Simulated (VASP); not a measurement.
# SiF2 (P6/mmm) in VASP: a series of runs, part 2 of 2

VASP 6.6.1. The steps go on from the part before.

### 3 Single point, PBE

This run uses another cell than the first one, of 13.84 Å³/atom.

INCAR reads:

```
SYSTEM = SiF2
PREC = Accurate
ENCUT = 600
EDIFF = 1E-6
ISMEAR = 0
SIGMA = 0.2
LREAL = .FALSE.
LASPH = .TRUE.
NELM = 120
ALGO = Normal
ISIF = 2
LWAVE = .FALSE.
LCHARG = .FALSE.
GGA = PE
NBANDS = 16
GGA_COMPAT = .FALSE.
```

KPOINTS reads:

```
regular mesh
0
G
  8 8 4
  0 0 0
```

POSCAR reads:

```
SiF2
1.0
    2.7752626541      0.0000000028      0.0000000000
   -1.3876313295      2.4034479592      0.0000000000
    0.0000000000      0.0000000000      6.2238866325
Si F
1 2
Direct
    0.0000000000      0.0000000000      0.5000000000
    0.0000000000      0.0000000000      0.2405516940
    0.0000000000      0.0000000000      0.7594483060
```

Potentials or basis: VASP PAW PBE potentials, release 64 (Si, F).

The run is started by

```console
$ cat potpaw_PBE.64/Si/POTCAR potpaw_PBE.64/F/POTCAR > POTCAR
$ mpirun -np 1 vasp_std > vasp.out
```

OUTCAR:

```text
SYSTEM = SiF2
   PREC = Accurate
   ENCUT = 600
   EDIFF = 1E-6
   ISMEAR = 0
   LREAL = .FALSE.
   LASPH = .TRUE.
   NELM = 120
   ISIF = 2
   GGA = PE

 ion  position               nearest neighbor table
   1  0.000  0.000  0.500-   2 1.61   3 1.61
   2  0.000  0.000  0.241-   1 1.61
   3  0.000  0.000  0.759-   1 1.61

  LATTYP: Found a hexagonal cell.
 ALAT       =     2.7752626541
 C/A-ratio  =     2.2426297645

  Lattice vectors:

 A1 = (   2.7752626541,   0.0000000028,   0.0000000000)
 A2 = (  -1.3876313295,   2.4034479592,   0.0000000000)
 A3 = (   0.0000000000,   0.0000000000,   6.2238866325)

Analysis of symmetry for initial positions (statically):
=====================================================================
 Subroutine PRICEL returns:
 Original cell was already a primitive cell.

 Routine SETGRP: Setting up the symmetry group for a
 hexagonal supercell.

 Subroutine GETGRP returns: Found 24 space group operations
 (whereof 24 operations were pure point group operations)
 out of a pool of 24 trial point group operations.

The static configuration has the point symmetry D_6h.

Analysis of symmetry for dynamics (positions and initial velocities):
=====================================================================
 Subroutine PRICEL returns:
 Original cell was already a primitive cell.

 Routine SETGRP: Setting up the symmetry group for a
 hexagonal supercell.

 Subroutine GETGRP returns: Found 24 space group operations
 (whereof 24 operations were pure point group operations)
 out of a pool of 24 trial point group operations.

The dynamic configuration has the point symmetry D_6h.

 Subroutine INISYM returns: Found 24 space group operations
 (whereof 24 operations are pure point group operations),
 and found     1 'primitive' translations

----------------------------------------------------------------------------------------

                                     Primitive cell

  volume of cell :      41.5146

  direct lattice vectors                    reciprocal lattice vectors
     2.775262654  0.000000003  0.000000000     0.360326255  0.208034461  0.000000000
    -1.387631330  2.403447959  0.000000000    -0.000000000  0.416068921  0.000000000
     0.000000000  0.000000000  6.223886633     0.000000000  0.000000000  0.160671307

  length of vectors
     2.775262654  2.775262654  6.223886633     0.416068921  0.416068921  0.160671307

  position of ions in fractional coordinates (direct lattice)
     0.000000000  0.000000000  0.500000000
     0.000000000  0.000000000  0.240551694
     0.000000000  0.000000000  0.759448306

  ion indices of the primitive-cell ions
   primitive index   ion index
                 1           1
                 2           2
                 3           3

----------------------------------------------------------------------------------------

 KPOINTS: regular mesh

Automatic generation of k-mesh.
 Grid dimensions read from file:
 generate k-points for:    8    8    4

 Generating k-lattice:

  Cartesian coordinates                     Fractional coordinates (reciprocal lattice)
     0.045040782  0.026004308  0.000000000     0.125000000  0.000000000  0.000000000
    -0.000000000  0.052008615  0.000000000    -0.000000000  0.125000000  0.000000000
     0.000000000  0.000000000  0.040167827     0.000000000  0.000000000  0.250000000

  Length of vectors
     0.052008615  0.052008615  0.040167827

  Shift w.r.t. Gamma in fractional coordinates (k-lattice)
     0.000000000  0.000000000  0.000000000

 Subroutine IBZKPT returns following result:
 ===========================================

 Found     30 irreducible k-points:

 Following reciprocal coordinates:
            Coordinates               Weight
  0.000000  0.000000  0.000000      1.000000
  0.125000  0.000000  0.000000      6.000000
  0.250000  0.000000  0.000000      6.000000
  0.375000  0.000000  0.000000      6.000000
  0.500000  0.000000  0.000000      3.000000
  0.125000  0.125000  0.000000      6.000000
[... 16 lines left out ...]
  0.250000  0.000000  0.500000      6.000000
  0.375000  0.000000  0.500000      6.000000
 [... further k-points ...]
   k-points           NKPTS =     30   k-points in BZ     NKDIM =     30   number of bands    NBANDS=     16
   number of dos      NEDOS =    301   number of ions     NIONS =      3
   total plane-waves  NPLWV =  28800
   dimension x,y,z NGX =    24 NGY =   24 NGZ =   50
   dimension x,y,z NGXF=    48 NGYF=   48 NGZF=  100
   ions per type =               1   2
   NGX,Y,Z   is equivalent  to a cutoff of  14.38, 14.38, 13.36 a.u.
   NGXF,Y,Z  is equivalent  to a cutoff of  28.75, 28.75, 26.71 a.u.
 SYSTEM =  SiF2
   PREC   = accura    normal or accurate (medium, high low for compatibility)
   ISTART =      0    job   : 0-new  1-cont  2-samecut
   ICHARG =      2    charge: 1-file 2-atom 10-const
   ISPIN  =      1    spin polarized calculation?
   LNONCOLLINEAR =      F non collinear calculations
   LSORBIT =      F    spin-orbit coupling
   LASPH  =      T    aspherical Exc in radial PAW
   ENCUT  =  600.0 eV  44.10 Ry    6.64 a.u.   5.54  5.54 12.43*2*pi/ulx,y,z
   NELM   =    120;   NELMIN=  2; NELMDL= -5     # of ELM steps
   EDIFF  = 0.1E-05   stopping-criterion for ELM
   LREAL  =      F    real-space projection
   EDIFFG = 0.1E-04   stopping-criterion for IOM
   NSW    =      0    number of steps for IOM
   IBRION =     -1    ionic relax: 0-MD 1-quasi-New 2-CG
   NFREE  =      0    steps in history (QN), initial steepest desc. (CG)
   ISIF   =      2    stress and relaxation
   ISYM   =      2    0-nonsym 1-usesym 2-fastsym
   POTIM  = 0.5000    time-step for ionic-motion
   TEBEG  =    0.0;   TEEND  =   0.0 temperature during run
   PSTRESS=    0.0 pullay stress
   NELECT =      18.0000    total number of electrons
   NUPDOWN=      -1.0000    fix difference up-down
   EMIN   =  10.00;   EMAX   =-10.00  energy-range for DOS
   EFERMI =   0.00;   METHOD = LEGACY
   ISMEAR =     0;   SIGMA  =   0.20  broadening in eV -4-tet -1-fermi 0-gaus
   EFERMI_NEDOS =   21; number of points for ismear=-14 and -15
   IALGO  =     38    algorithm
   IMIX   =      4    mixing-type and parameters
     AMIX     =   0.40;   BMIX     =  1.00
     AMIX_MAG =   1.60;   BMIX_MAG =  1.00
  volume/ion in A,a.u.               =      13.84        93.38
  Fermi-wavevector in a.u.,A,eV,Ry     =   1.239079  2.341519 20.889237  1.535316
  Thomas-Fermi vector in A             =   2.373577
   LORBIT       =      0    0 simple, 1 ext, 2 COOP (PROOUT), +10 PAW based schemes
   GGA     = PE    functional components
   LHFCALC =     F    Hartree Fock is set to
   AEXX    =    0.0000 exact exchange contribution
   IVDW    =     0    specifies the selected vdW correction
   LEPSILON=     F    determine dielectric tensor
   LRPA    =     F    only Hartree local field effects (RPA)
 non-spin polarized calculation
 Gauss-broadening in eV      SIGMA  =   0.20
  energy-cutoff  :      600.00
  volume of cell :       41.51
 maximum number of plane-waves:      1417
 NGX is ok and might be reduce to    24
   NGX = 11   NGY = 11   NGZ = 25

 number of electron      18.0000013 magnetization

 Free energy of the ion-electron system (eV)
  ---------------------------------------------------
  ext. energy  EPLUGINS =         0.00000000
  ---------------------------------------------------
  free energy    TOTEN  =       -14.76726580 eV

  energy without entropy =      -14.76637919  energy(sigma->0) =      -14.76682250

 E-fermi :   1.4145     XC(G=0):  -9.0848

 val. band max:        1.0865593773   @ k =   0.3750   0.2500   0.5000
 cond. band min:       1.6769974211   @ k =   0.5000   0.0000   0.0000
 fundamental gap:      0.5904380438
 Fermi energy:         1.4145006782

 k-point     1 :       0.0000    0.0000    0.0000
  band No.  band energies     occupation
      1     -22.8811      2.00000
      2     -22.5693      2.00000
      3      -8.7059      2.00000
      4      -4.7843      2.00000
      5      -2.1671      2.00000
      6      -1.9493      2.00000
[... 8 lines left out ...]
     15      14.2118      0.00000
     16      16.8893      0.00000
[... 419 lines left out ...]
 k-point    24 :       0.3750    0.0000    0.5000
  band No.  band energies     occupation
      1     -22.4107      2.00000
      2     -22.2278      2.00000
      3      -6.6458      2.00000
      4      -4.6622      2.00000
      5      -4.6533      2.00000
      6      -3.8631      2.00000
[... 8 lines left out ...]
     15      15.7444      0.00000
     16      18.2908      0.00000

 [... further k-points ...]

------------------------ aborting loop because EDIFF is reached ----------------------------------------

  FORCE on cell =-STRESS in cart. coord.  units (eV):
  Direction    XX          YY          ZZ          XY          YZ          ZX
  --------------------------------------------------------------------------------------
  -------------------------------------------------------------------------------------
  Total       -0.0856953     -0.0856953      0.7335636      0.0000000      0.0000000     -0.0000000
  in kB       -3.3072496     -3.3072496     28.3105197      0.0000000      0.0000000     -0.0000000
  external PRESSURE =       7.2320068 kB  Pullay stress =       0.0000000 kB

 VOLUME and BASIS-vectors are now :
 -----------------------------------------------------------------------------
  energy-cutoff  :      600.00
  volume of cell :       41.51
      direct lattice vectors                 reciprocal lattice vectors
     2.775262654  0.000000003  0.000000000     0.360326255  0.208034461  0.000000000
    -1.387631330  2.403447959  0.000000000    -0.000000000  0.416068921  0.000000000
     0.000000000  0.000000000  6.223886633     0.000000000  0.000000000  0.160671307

 POSITION                                       TOTAL-FORCE (eV/Angst)
 -----------------------------------------------------------------------------------
      0.00000      0.00000      3.11194         0.000000     -0.000000     -0.000000
      0.00000      0.00000      1.49717         0.000000      0.000000     -0.218190
      0.00000      0.00000      4.72672        -0.000000     -0.000000      0.218190
 -----------------------------------------------------------------------------------
    total drift:                                0.000000     -0.000000      0.000000

  FREE ENERGIE OF THE ION-ELECTRON SYSTEM (eV)
  ---------------------------------------------------
  free  energy   TOTEN  =       -14.7672658009 eV

  energy  without entropy=      -14.7663791950  energy(sigma->0) =      -14.76682250
```

It took 12 s on 1 thread of Intel Xeon 8481C, shared host; peak memory 0.17 GiB.

What came out:

- Free energy: -14.7673 eV
- Pressure: 0.7 GPa
- Largest force: 0.218 eV/Å
- Band gap on the k mesh: 0.59 eV (least direct gap 0.97 eV)

Forces on the atoms (eV/Å):
```
Si   0.000  0.000  0.000
F    0.000  0.000 -0.218
F    0.000  0.000  0.218
```

A k mesh can miss the band edges.
